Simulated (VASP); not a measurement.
# Be2Se3 (P4/mmm) in VASP: single point with PBE

Aim: the single point of Be2Se3 with PBE.

Everything below comes from runs of VASP 6.6.1. Logs are shortened: lines on timing, memory, paths and dates and some standing lists are left out, and cuts for length are marked.

### 1 The cell of the first run

It takes space group P4/mmm (No. 123, tetragonal). Conventional cell: a = 3.724 Å, b = 3.724 Å, c = 6.215 Å, α = 90.00°, β = 90.00°, γ = 90.00°. Be (site symmetry 4mm) has 1 Be at 2.16 Å and 8 Se at 2.75 to 2.85 Å within 2.9 Å. Within 3.8 Å of Se (site symmetry 4/mmm) lie 8 Be at 2.85 Å and 12 Se at 3.62 to 3.72 Å. Se (site symmetry mmm) has 12 Se at 2.63 to 3.72 Å and 4 Be at 2.75 Å within 3.8 Å.

The cell was generated, and may not be a known phase.

### 2 Single point, PBE

File INCAR:

```
SYSTEM = Be2Se3
ALGO = Normal
EDIFF = 1E-6
ENCUT = 600
GGA = PE
GGA_COMPAT = .FALSE.
ISIF = 2
ISMEAR = 0
LASPH = .TRUE.
LCHARG = .FALSE.
LREAL = .FALSE.
LWAVE = .FALSE.
NBANDS = 19
NELM = 120
PREC = Accurate
SIGMA = 0.2
```

File KPOINTS:

```
k-points
0
G
  4 4 3
  0 0 0
```

File POSCAR:

```
Be2Se3
1.0
    3.7239763758      0.0000000000      0.0000000000
    0.0000000000      3.7239763758      0.0000000000
    0.0000000000      0.0000000000      6.2153442551
Be Se
2 3
Direct
    0.5000000000      0.5000000000      0.6737887909
    0.5000000000      0.5000000000      0.3262112091
    0.0000000000      0.0000000000      0.5000000000
    0.0000000000      0.5000000000      0.0000000000
    0.5000000000      0.0000000000      0.0000000000
```

Potentials or basis: VASP PAW PBE potentials, release 64 (Be, Se).

The run is started by

```bash
cat potpaw_PBE.64/Be/POTCAR potpaw_PBE.64/Se/POTCAR > POTCAR
mpirun -np 1 vasp_std > vasp.out
```

OUTCAR:

```text
SYSTEM = Be2Se3
   EDIFF = 1E-6
   ENCUT = 600
   GGA = PE
   ISIF = 2
   ISMEAR = 0
   LASPH = .TRUE.
   LREAL = .FALSE.
   NELM = 120
   PREC = Accurate

 ion  position               nearest neighbor table
   1  0.500  0.500  0.674-   2 2.16
   2  0.500  0.500  0.326-   1 2.16
   3  0.000  0.000  0.500-
   4  0.000  0.500  0.000-   5 2.63   5 2.63   5 2.63   5 2.63
   5  0.500  0.000  0.000-   4 2.63   4 2.63   4 2.63   4 2.63

  LATTYP: Found a simple tetragonal cell.
 ALAT       =     3.7239763758
 C/A-ratio  =     1.6690074340

  Lattice vectors:

 A1 = (   3.7239763758,   0.0000000000,   0.0000000000)
 A2 = (   0.0000000000,   3.7239763758,   0.0000000000)
 A3 = (   0.0000000000,   0.0000000000,   6.2153442551)

Analysis of symmetry for initial positions (statically):
=====================================================================
 Subroutine PRICEL returns:
 Original cell was already a primitive cell.

 Routine SETGRP: Setting up the symmetry group for a
 simple tetragonal supercell.

 Subroutine GETGRP returns: Found 16 space group operations
 (whereof 16 operations were pure point group operations)
 out of a pool of 16 trial point group operations.

The static configuration has the point symmetry D_4h.

Analysis of symmetry for dynamics (positions and initial velocities):
=====================================================================
 Subroutine PRICEL returns:
 Original cell was already a primitive cell.

 Routine SETGRP: Setting up the symmetry group for a
 simple tetragonal supercell.

 Subroutine GETGRP returns: Found 16 space group operations
 (whereof 16 operations were pure point group operations)
 out of a pool of 16 trial point group operations.

The dynamic configuration has the point symmetry D_4h.

 Subroutine INISYM returns: Found 16 space group operations
 (whereof 16 operations are pure point group operations),
 and found     1 'primitive' translations

----------------------------------------------------------------------------------------

                                     Primitive cell

  volume of cell :      86.1944

  direct lattice vectors                    reciprocal lattice vectors
     3.723976376  0.000000000  0.000000000     0.268530168  0.000000000  0.000000000
     0.000000000  3.723976376  0.000000000     0.000000000  0.268530168  0.000000000
     0.000000000  0.000000000  6.215344255     0.000000000  0.000000000  0.160892134

  length of vectors
     3.723976376  3.723976376  6.215344255     0.268530168  0.268530168  0.160892134

  position of ions in fractional coordinates (direct lattice)
     0.500000000  0.500000000  0.673788791
     0.500000000  0.500000000  0.326211209
     0.000000000  0.000000000  0.500000000
     0.000000000  0.500000000  0.000000000
     0.500000000  0.000000000  0.000000000

  ion indices of the primitive-cell ions
   primitive index   ion index
                 1           1
                 2           2
                 3           3
                 4           4
                 5           5

----------------------------------------------------------------------------------------

 KPOINTS: k-points

Automatic generation of k-mesh.
 Grid dimensions read from file:
 generate k-points for:    4    4    3

 Generating k-lattice:

  Cartesian coordinates                     Fractional coordinates (reciprocal lattice)
     0.067132542  0.000000000  0.000000000     0.250000000  0.000000000  0.000000000
     0.000000000  0.067132542  0.000000000     0.000000000  0.250000000  0.000000000
     0.000000000  0.000000000  0.053630711     0.000000000  0.000000000  0.333333333

  Length of vectors
     0.067132542  0.067132542  0.053630711

  Shift w.r.t. Gamma in fractional coordinates (k-lattice)
     0.000000000  0.000000000  0.000000000

 Subroutine IBZKPT returns following result:
 ===========================================

 Found     12 irreducible k-points:

 Following reciprocal coordinates:
            Coordinates               Weight
  0.000000  0.000000  0.000000      1.000000
  0.250000  0.000000  0.000000      4.000000
  0.500000  0.000000  0.000000      2.000000
  0.250000  0.250000  0.000000      4.000000
  0.500000  0.250000  0.000000      4.000000
  0.500000  0.500000  0.000000      1.000000
  0.000000  0.000000  0.333333      2.000000
  0.250000  0.000000  0.333333      8.000000
  0.500000  0.000000  0.333333      4.000000
  0.250000  0.250000  0.333333      8.000000
  0.500000  0.250000  0.333333      8.000000
  0.500000  0.500000  0.333333      2.000000
   k-points           NKPTS =     12   k-points in BZ     NKDIM =     12   number of bands    NBANDS=     19
   number of dos      NEDOS =    301   number of ions     NIONS =      5
   total plane-waves  NPLWV =  45000
   dimension x,y,z NGX =    30 NGY =   30 NGZ =   50
   dimension x,y,z NGXF=    60 NGYF=   60 NGZF=  100
   ions per type =               2   3
   NGX,Y,Z   is equivalent  to a cutoff of  13.39, 13.39, 13.37 a.u.
   NGXF,Y,Z  is equivalent  to a cutoff of  26.79, 26.79, 26.75 a.u.
 SYSTEM =  Be2Se3
   PREC   = accura    normal or accurate (medium, high low for compatibility)
   ISTART =      0    job   : 0-new  1-cont  2-samecut
   ICHARG =      2    charge: 1-file 2-atom 10-const
   ISPIN  =      1    spin polarized calculation?
   LNONCOLLINEAR =      F non collinear calculations
   LSORBIT =      F    spin-orbit coupling
   LASPH  =      T    aspherical Exc in radial PAW
   ENCUT  =  600.0 eV  44.10 Ry    6.64 a.u.   7.44  7.44 12.41*2*pi/ulx,y,z
   NELM   =    120;   NELMIN=  2; NELMDL= -5     # of ELM steps
   EDIFF  = 0.1E-05   stopping-criterion for ELM
   LREAL  =      F    real-space projection
   EDIFFG = 0.1E-04   stopping-criterion for IOM
   NSW    =      0    number of steps for IOM
   IBRION =     -1    ionic relax: 0-MD 1-quasi-New 2-CG
   NFREE  =      0    steps in history (QN), initial steepest desc. (CG)
   ISIF   =      2    stress and relaxation
   ISYM   =      2    0-nonsym 1-usesym 2-fastsym
   POTIM  = 0.5000    time-step for ionic-motion
   TEBEG  =    0.0;   TEEND  =   0.0 temperature during run
   PSTRESS=    0.0 pullay stress
   NELECT =      22.0000    total number of electrons
   NUPDOWN=      -1.0000    fix difference up-down
   EMIN   =  10.00;   EMAX   =-10.00  energy-range for DOS
   EFERMI =   0.00;   METHOD = LEGACY
   ISMEAR =     0;   SIGMA  =   0.20  broadening in eV -4-tet -1-fermi 0-gaus
   EFERMI_NEDOS =   21; number of points for ismear=-14 and -15
   IALGO  =     38    algorithm
   IMIX   =      4    mixing-type and parameters
     AMIX     =   0.40;   BMIX     =  1.00
     AMIX_MAG =   1.60;   BMIX_MAG =  1.00
  volume/ion in A,a.u.               =      17.24       116.33
  Fermi-wavevector in a.u.,A,eV,Ry     =   1.038459  1.962403 14.672485  1.078397
  Thomas-Fermi vector in A             =   2.172944
   LORBIT       =      0    0 simple, 1 ext, 2 COOP (PROOUT), +10 PAW based schemes
   GGA     = PE    functional components
   LHFCALC =     F    Hartree Fock is set to
   AEXX    =    0.0000 exact exchange contribution
   IVDW    =     0    specifies the selected vdW correction
   LEPSILON=     F    determine dielectric tensor
   LRPA    =     F    only Hartree local field effects (RPA)
 non-spin polarized calculation
 Gauss-broadening in eV      SIGMA  =   0.20
  energy-cutoff  :      600.00
  volume of cell :       86.19
 maximum number of plane-waves:      2921
 NGX is ok and might be reduce to    30

 number of electron      21.9999998 magnetization

 Free energy of the ion-electron system (eV)
  ---------------------------------------------------
  ext. energy  EPLUGINS =         0.00000000
  ---------------------------------------------------
  free energy    TOTEN  =       -15.82600949 eV

  energy without entropy =      -15.79170199  energy(sigma->0) =      -15.80885574

 E-fermi :   5.2850     XC(G=0): -10.0540

 val. band max:        5.2760787248   @ k =   0.5000   0.5000   0.3333
 cond. band min:       5.3184586657   @ k =   0.2500   0.0000   0.0000
 fundamental gap:      0.0423799409
 Fermi energy:         5.2849765349

 k-point     1 :       0.0000    0.0000    0.0000
  band No.  band energies     occupation
      1     -11.6328      2.00000
      2      -7.6193      2.00000
      3      -5.1598      2.00000
      4      -2.0446      2.00000
      5      -0.4194      2.00000
      6      -0.4194      2.00000
[... 11 lines left out ...]
     18      10.2394      0.00000
     19      10.6508      0.00000

 k-point     2 :       0.2500    0.0000    0.0000
  band No.  band energies     occupation
      1     -11.0465      2.00000
      2      -7.3867      2.00000
      3      -6.8029      2.00000
      4      -1.4493      2.00000
      5       0.2448      2.00000
      6       0.3442      2.00000
[... 11 lines left out ...]
     18       9.9995      0.00000
     19      10.7531      0.00000

 k-point     3 :       0.5000    0.0000    0.0000
  band No.  band energies     occupation
      1      -9.4092      2.00000
      2      -9.2937      2.00000
      3      -6.9896      2.00000
      4      -0.5967      2.00000
      5       0.2491      2.00000
      6       0.3260      2.00000
[... 11 lines left out ...]
     18       9.7764      0.00000
     19      12.0574      0.00000

 k-point     4 :       0.2500    0.2500    0.0000
  band No.  band energies     occupation
      1     -10.4914      2.00000
      2      -7.2918      2.00000
      3      -7.1139      2.00000
      4      -2.0493      2.00000
      5      -0.8697      2.00000
      6       0.8762      2.00000
[... 143 lines left out ...]
     18      11.5488      0.00000
     19      11.6807      0.00000

 k-point    11 :       0.5000    0.2500    0.3333
  band No.  band energies     occupation
      1      -8.9962      2.00000
      2      -8.8906      2.00000
      3      -6.8889      2.00000
      4      -1.7880      2.00000
      5      -0.9157      2.00000
      6      -0.7525      2.00000
[... 11 lines left out ...]
     18      11.3039      0.00000
     19      11.6838      0.00000

 k-point    12 :       0.5000    0.5000    0.3333
  band No.  band energies     occupation
      1      -8.4452      2.00000
      2      -8.4452      2.00000
      3      -6.6227      2.00000
      4      -3.5536      2.00000
      5      -2.5045      2.00000
      6       0.1558      2.00000
[... 11 lines left out ...]
     18      10.2236      0.00000
     19      13.0869      0.00000

------------------------ aborting loop because EDIFF is reached ----------------------------------------

  FORCE on cell =-STRESS in cart. coord.  units (eV):
  Direction    XX          YY          ZZ          XY          YZ          ZX
  --------------------------------------------------------------------------------------
  -------------------------------------------------------------------------------------
  Total        0.1078628      0.1078628      0.1354281      0.0000000      0.0000000     -0.0000000
  in kB        2.0049480      2.0049480      2.5173307      0.0000000      0.0000000     -0.0000000
  external PRESSURE =       2.1757422 kB  Pullay stress =       0.0000000 kB

 VOLUME and BASIS-vectors are now :
 -----------------------------------------------------------------------------
  energy-cutoff  :      600.00
  volume of cell :       86.19
      direct lattice vectors                 reciprocal lattice vectors
     3.723976376  0.000000000  0.000000000     0.268530168  0.000000000  0.000000000
     0.000000000  3.723976376  0.000000000     0.000000000  0.268530168  0.000000000
     0.000000000  0.000000000  6.215344255     0.000000000  0.000000000  0.160892134

 POSITION                                       TOTAL-FORCE (eV/Angst)
 -----------------------------------------------------------------------------------
      1.86199      1.86199      4.18783         0.000000     -0.000000     -0.026064
      1.86199      1.86199      2.02751        -0.000000     -0.000000      0.026064
      0.00000      0.00000      3.10767         0.000000      0.000000      0.000000
      0.00000      1.86199      0.00000         0.000000      0.000000      0.000000
      1.86199      0.00000      0.00000         0.000000      0.000000      0.000000
 -----------------------------------------------------------------------------------
    total drift:                                0.000000     -0.000000      0.000000

  FREE ENERGIE OF THE ION-ELECTRON SYSTEM (eV)
  ---------------------------------------------------
  free  energy   TOTEN  =       -15.8260094932 eV

  energy  without entropy=      -15.7917019910  energy(sigma->0) =      -15.80885574
```

Wall time 34 s (1 thread of Intel Xeon (Emerald Rapids), shared host); peak memory 0.2 GiB.

Results:

```yaml
Free_energy: -15.8260 eV
Pressure: 0.2 GPa
Largest_force: 0.026 eV/Å
Band_gap_on_the_k_mesh: zero (bands 11 and 12 overlap by 0.99 eV)
```

Forces on the atoms (eV/Å):
```
Be   0.000  0.000 -0.026
Be   0.000  0.000  0.026
Se   0.000  0.000  0.000
Se   0.000  0.000  0.000
Se   0.000  0.000  0.000
```

Levels at points of the mesh, in eV from the Fermi level:
```csv
k point,band 8,band 9,band 10,band 11,band 12,band 13,band 14,band 15
"(0.00, 0.00, 0.00)",-1.59,-1.59,-0.84,-0.40,0.95,2.55,2.55,3.36
"(0.50, 0.00, 0.00)",-2.93,-2.80,-1.95,-0.45,-0.15,1.98,2.88,3.13
"(0.50, 0.50, 0.00)",-3.65,-3.65,-2.63,-1.93,-0.92,4.61,4.94,5.12
```

Caveat: the k points lie up to 0.42 Å⁻¹ apart, too coarse for converged energies and pressures of a metal.

The gap in the log of VASP goes by the Fermi energy; the results here count the filled bands.